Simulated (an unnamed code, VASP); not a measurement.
Cd in VASP and in the unnamed code

```xyz
1
Lattice="-1.7190 1.7190 1.7190 1.7190 -1.7190 1.7190 1.7190 1.7190 -1.7190" Properties=species:S:1:pos:R:3 pbc="T T T"
Cd    0.0000    0.0000    0.0000
```

Alike in both runs: functional LDA; k mesh 15 × 15 × 15; occupations fermi-dirac, width 0.1 eV; no spin polarisation.

The unnamed code relaxed the structure, and its values are those at the end. VASP's run is a single point on that final structure, the one shown.

|  | VASP | unnamed code |
| --- | --- | --- |
| version | VASP 6.6.1 | unnamed code |
| potentials or method | VASP PAW LDA potentials, release 64 (Cd) | PAW with the unnamed code's default frozen-core files, scalar-relativistic |
| plane-wave cutoff (eV) | 520 | 420 |
| valence electrons in the cell | 12 | 20 |

|  | VASP | unnamed code | unnamed code less VASP |
| --- | --- | --- | --- |
| pressure (GPa) | 0.5 | 0.0 | -0.55 |

LDA's correlation is that of Perdew and Zunger in VASP and of Perdew and Wang (1992) in the unnamed code. VASP's potentials hold 12 valence electrons a cell and the unnamed code's 20, so a difference there can come from the potentials and not from the codes.

Cost of the runs:

- unnamed code: 5.7 s of wall time on 1 thread of an Arm Neoverse V1, started by `dft run input.yaml --threads 1 --pin off --max-ram 2048MiB --backend cpu --events-out ev --progress --plain --runs-dir out`.

Each run was timed once on a host shared with other jobs, which can slow it. The unnamed code's time covers its whole relaxation, of 3 steps. The unnamed code was a development build. These times show the scale of the cost.
